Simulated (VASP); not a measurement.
# Fe (Fm-3m) in VASP: notebook, part 3 of 3

VASP 6.6.1. The steps go on from the part before.

**6. Single point, LDA (volume scaled by 1.08)**

Input file INCAR:

```
ALGO = Normal
EDIFF = 1E-6
ENCUT = 520
GGA = CA
ISIF = 2
ISMEAR = -1
LASPH = T
LCHARG = T
LELF = T
LREAL = F
LVHAR = T
LWAVE = F
NBANDS = 10
NELM = 60
PREC = Accurate
SIGMA = 0.1
```

Input file KPOINTS:

```
k-points
0
Gamma
  18 18 18
```

Input file POSCAR:

```
Fe
1.0
    0.0000000000      1.7313406394      1.7313406394
    1.7313406394      0.0000000000      1.7313406394
    1.7313406394      1.7313406394      0.0000000000
Fe
1
Direct
    0.0000000000      0.0000000000      0.0000000000
```

Potentials or basis: VASP PAW LDA potentials, release 64 (Fe).

Launch:

```console
cat potpaw_LDA.64/Fe/POTCAR > POTCAR
mpirun -np 1 vasp_std > vasp.out
```

OUTCAR:

```text
EDIFF = 1E-6
   ENCUT = 520
   GGA = CA
   ISIF = 2
   ISMEAR = -1
   LASPH = T
   LREAL = F
   NELM = 60
   PREC = Accurate

 ion  position               nearest neighbor table
   1  0.000  0.000  0.000-

  LATTYP: Found a face centered cubic cell.
 ALAT       =     3.4626812788

  Lattice vectors:

 A1 = (   0.0000000000,   1.7313406394,   1.7313406394)
 A2 = (   1.7313406394,   0.0000000000,   1.7313406394)
 A3 = (   1.7313406394,   1.7313406394,   0.0000000000)

Analysis of symmetry for initial positions (statically):
=====================================================================
 Subroutine PRICEL returns:
 Original cell was already a primitive cell.

 Routine SETGRP: Setting up the symmetry group for a
 face centered cubic supercell.

 Subroutine GETGRP returns: Found 48 space group operations
 (whereof 48 operations were pure point group operations)
 out of a pool of 48 trial point group operations.

The static configuration has the point symmetry O_h .

Analysis of symmetry for dynamics (positions and initial velocities):
=====================================================================
 Subroutine PRICEL returns:
 Original cell was already a primitive cell.

 Routine SETGRP: Setting up the symmetry group for a
 face centered cubic supercell.

 Subroutine GETGRP returns: Found 48 space group operations
 (whereof 48 operations were pure point group operations)
 out of a pool of 48 trial point group operations.

The dynamic configuration has the point symmetry O_h .

 Subroutine INISYM returns: Found 48 space group operations
 (whereof 48 operations are pure point group operations),
 and found     1 'primitive' translations

----------------------------------------------------------------------------------------

                                     Primitive cell

  volume of cell :      10.3795

  direct lattice vectors                    reciprocal lattice vectors
     0.000000000  1.731340639  1.731340639    -0.288793545  0.288793545  0.288793545
     1.731340639  0.000000000  1.731340639     0.288793545 -0.288793545  0.288793545
     1.731340639  1.731340639  0.000000000     0.288793545  0.288793545 -0.288793545

  length of vectors
     2.448485413  2.448485413  2.448485413     0.500205092  0.500205092  0.500205092

  position of ions in fractional coordinates (direct lattice)
     0.000000000  0.000000000  0.000000000

  ion indices of the primitive-cell ions
   primitive index   ion index
                 1           1

----------------------------------------------------------------------------------------

 KPOINTS: k-points

Automatic generation of k-mesh.
 Grid dimensions read from file:
 generate k-points for:   18   18   18

 Generating k-lattice:

  Cartesian coordinates                     Fractional coordinates (reciprocal lattice)
    -0.016044086  0.016044086  0.016044086     0.055555556  0.000000000  0.000000000
     0.016044086 -0.016044086  0.016044086     0.000000000  0.055555556  0.000000000
     0.016044086  0.016044086 -0.016044086     0.000000000  0.000000000  0.055555556

  Length of vectors
     0.027789172  0.027789172  0.027789172

  Shift w.r.t. Gamma in fractional coordinates (k-lattice)
     0.000000000  0.000000000  0.000000000

 Subroutine IBZKPT returns following result:
 ===========================================

 Found    195 irreducible k-points:

 Following reciprocal coordinates:
            Coordinates               Weight
  0.000000  0.000000  0.000000      1.000000
  0.055556  0.000000  0.000000      8.000000
  0.111111  0.000000  0.000000      8.000000
  0.166667  0.000000  0.000000      8.000000
  0.222222  0.000000  0.000000      8.000000
  0.277778  0.000000  0.000000      8.000000
[... 16 lines left out ...]
 -0.277778  0.055556  0.000000     24.000000
 -0.222222  0.055556  0.000000     24.000000
 [... further k-points ...]
   k-points           NKPTS =    195   k-points in BZ     NKDIM =    195   number of bands    NBANDS=     10
   number of dos      NEDOS =    301   number of ions     NIONS =      1
   total plane-waves  NPLWV =   5832
   dimension x,y,z NGX =    18 NGY =   18 NGZ =   18
   dimension x,y,z NGXF=    36 NGYF=   36 NGZF=   36
   ions per type =               1
   NGX,Y,Z   is equivalent  to a cutoff of  12.22, 12.22, 12.22 a.u.
   NGXF,Y,Z  is equivalent  to a cutoff of  24.44, 24.44, 24.44 a.u.
 SYSTEM =  unknown system
   PREC   = accura    normal or accurate (medium, high low for compatibility)
   ISTART =      0    job   : 0-new  1-cont  2-samecut
   ICHARG =      2    charge: 1-file 2-atom 10-const
   ISPIN  =      1    spin polarized calculation?
   LNONCOLLINEAR =      F non collinear calculations
   LSORBIT =      F    spin-orbit coupling
   LASPH  =      T    aspherical Exc in radial PAW
   ENCUT  =  520.0 eV  38.22 Ry    6.18 a.u.   4.55  4.55  4.55*2*pi/ulx,y,z
   NELM   =     60;   NELMIN=  2; NELMDL= -5     # of ELM steps
   EDIFF  = 0.1E-05   stopping-criterion for ELM
   LREAL  =      F    real-space projection
   EDIFFG = 0.1E-04   stopping-criterion for IOM
   NSW    =      0    number of steps for IOM
   IBRION =     -1    ionic relax: 0-MD 1-quasi-New 2-CG
   NFREE  =      0    steps in history (QN), initial steepest desc. (CG)
   ISIF   =      2    stress and relaxation
   ISYM   =      2    0-nonsym 1-usesym 2-fastsym
   POTIM  = 0.5000    time-step for ionic-motion
   TEBEG  =    0.0;   TEEND  =   0.0 temperature during run
   PSTRESS=    0.0 pullay stress
   NELECT =       8.0000    total number of electrons
   NUPDOWN=      -1.0000    fix difference up-down
   EMIN   =  10.00;   EMAX   =-10.00  energy-range for DOS
   EFERMI =   0.00;   METHOD = LEGACY
   ISMEAR =    -1;   SIGMA  =   0.10  broadening in eV -4-tet -1-fermi 0-gaus
   EFERMI_NEDOS =   21; number of points for ismear=-14 and -15
   IALGO  =     38    algorithm
   IMIX   =      4    mixing-type and parameters
     AMIX     =   0.40;   BMIX     =  1.00
     AMIX_MAG =   1.60;   BMIX_MAG =  1.00
  volume/ion in A,a.u.               =      10.38        70.04
  Fermi-wavevector in a.u.,A,eV,Ry     =   1.500994  2.836467 30.653697  2.252983
  Thomas-Fermi vector in A             =   2.612422
   LORBIT       =      0    0 simple, 1 ext, 2 COOP (PROOUT), +10 PAW based schemes
   GGA     = CA    functional components
   LHFCALC =     F    Hartree Fock is set to
   AEXX    =    0.0000 exact exchange contribution
   IVDW    =     0    specifies the selected vdW correction
   LEPSILON=     F    determine dielectric tensor
   LRPA    =     F    only Hartree local field effects (RPA)
 non-spin polarized calculation
  energy-cutoff  :      520.00
  volume of cell :       10.38
 maximum number of plane-waves:       295
   NGX =  9   NGY =  9   NGZ =  9

 number of electron       8.0000005 magnetization

 Free energy of the ion-electron system (eV)
  ---------------------------------------------------
  ext. energy  EPLUGINS =         0.00000000
  ---------------------------------------------------
  free energy    TOTEN  =        -9.29326996 eV

  energy without entropy =       -9.23519462  energy(sigma->0) =       -9.26423229

 E-fermi :   6.4910     XC(G=0): -13.9679

 val. band max:        6.4888495830   @ k =   0.1667   0.0556   0.0000
 cond. band min:       6.5090408985   @ k =  -0.4444   0.4444   0.0556
 fundamental gap:      0.0201913156
 Fermi energy:         6.4909950314

 k-point     1 :       0.0000    0.0000    0.0000
  band No.  band energies     occupation
      1      -2.2112      2.00000
      2       4.8781      2.00000
      3       4.8781      2.00000
      4       4.8781      2.00000
      5       6.4181      1.34913
      6       6.4181      1.34913
      7      29.7766      0.00000
      8      35.0685      0.00000
      9      35.0685      0.00000
     10      35.0685      0.00000

 k-point     2 :       0.0556    0.0000    0.0000
  band No.  band energies     occupation
      1      -2.0809      2.00000
      2       4.8297      2.00000
      3       4.9162      2.00000
      4       4.9162      2.00000
      5       6.3996      1.42770
      6       6.3996      1.42770
      7      29.6341      0.00000
      8      33.5419      0.00000
      9      34.9100      0.00000
     10      34.9100      0.00000
[... 274 lines left out ...]
 k-point    24 :      -0.2222    0.0556    0.0000
  band No.  band energies     occupation
      1       0.0599      2.00000
      2       4.3085      2.00000
      3       5.1458      2.00000
      4       5.2211      1.99999
      5       6.2939      1.75546
      6       6.7569      0.13090
      7      23.2410      0.00000
      8      29.3408      0.00000
      9      32.9351      0.00000
     10      35.5504      0.00000

 [... further k-points ...]
[... 5 lines left out ...]
  --------------------------------------------------------------------------------------
  -------------------------------------------------------------------------------------
  Total       -1.4306198     -1.4306198     -1.4306198      0.0000000      0.0000000      0.0000000
  in kB     -220.8295821   -220.8295821   -220.8295821      0.0000000      0.0000000      0.0000000
  external PRESSURE =    -220.8295821 kB  Pullay stress =       0.0000000 kB

 VOLUME and BASIS-vectors are now :
 -----------------------------------------------------------------------------
  energy-cutoff  :      520.00
  volume of cell :       10.38
      direct lattice vectors                 reciprocal lattice vectors
     0.000000000  1.731340639  1.731340639    -0.288793545  0.288793545  0.288793545
     1.731340639  0.000000000  1.731340639     0.288793545 -0.288793545  0.288793545
     1.731340639  1.731340639  0.000000000     0.288793545  0.288793545 -0.288793545

 POSITION                                       TOTAL-FORCE (eV/Angst)
 -----------------------------------------------------------------------------------
      0.00000      0.00000      0.00000        -0.000000     -0.000000      0.000000
 -----------------------------------------------------------------------------------
    total drift:                                0.000000     -0.000000      0.000000

  FREE ENERGIE OF THE ION-ELECTRON SYSTEM (eV)
  ---------------------------------------------------
  free  energy   TOTEN  =        -9.2932699553 eV

  energy  without entropy=       -9.2351946224  energy(sigma->0) =       -9.26423229
```

OSZICAR:

```text
N       E                     dE             d eps       ncg     rms          rms(c)
DAV:   1     0.161590081553E+02    0.16159E+02   -0.43852E+03  4136   0.110E+03
DAV:   2    -0.103766722752E+02   -0.26536E+02   -0.24944E+02  3940   0.134E+02
DAV:   3    -0.109405719382E+02   -0.56390E+00   -0.56140E+00  4396   0.250E+01
DAV:   4    -0.109429439995E+02   -0.23721E-02   -0.23717E-02  4214   0.147E+00
DAV:   5    -0.109429633602E+02   -0.19361E-04   -0.19360E-04  4252   0.128E-01    0.122E+01
DAV:   6    -0.945276770568E+01    0.14902E+01   -0.14483E+01  4248   0.619E+01    0.226E+00
DAV:   7    -0.931563705003E+01    0.13713E+00   -0.94402E-01  4312   0.155E+01    0.728E-01
DAV:   8    -0.930008955714E+01    0.15547E-01   -0.99781E-03  5740   0.969E-01    0.339E-01
DAV:   9    -0.929325351882E+01    0.68360E-02   -0.50603E-03  5012   0.473E-01    0.591E-02
DAV:  10    -0.929326549560E+01   -0.11977E-04   -0.20732E-05  5092   0.625E-02    0.286E-02
DAV:  11    -0.929326994831E+01   -0.44527E-05   -0.21715E-06  3150   0.942E-03    0.945E-04
DAV:  12    -0.929326995534E+01   -0.70298E-08   -0.55310E-08  2020   0.236E-03
   1 F= -.92932700E+01 E0= -.92642323E+01  d E =-.580753E-01
```

Run time: 27 s. Hardware: 1 thread of AMD EPYC 7R13, shared host; peak memory 0.1 GiB.

Results:

| Property | Result |
| --- | --- |
| Free energy | -9.2933 eV |
| Pressure | -22.1 GPa |
| Band gap on the k mesh | zero (band 4 reaches 7.74 eV, above the bottom of band 5 at 5.80 eV) |

Caveat: the run has no spin polarisation.

**7. Overview**

```tsv
cell	gap on the mesh (eV)	pressure (GPa)
a = 2.321 Å, angles 60.0°, 1 atom	none	34.2
a = 2.354 Å, angles 60.0°, 1 atom	none	15.1
a = 2.386 Å, angles 60.0°, 1 atom	none	-0.2
a = 2.418 Å, angles 60.0°, 1 atom	none	-12.4
a = 2.448 Å, angles 60.0°, 1 atom	none	-22.1
```

Alike in all rows: task single point; level LDA; potentials or basis VASP PAW LDA potentials, release 64 (Fe); no spin polarisation; k mesh 18 × 18 × 18; cutoff (eV) 520; smearing fermi-dirac 0.1 eV.

Caveats: the run has no spin polarisation.

Total energies depend on the potentials used, so only differences within one code and one set of settings carry meaning.
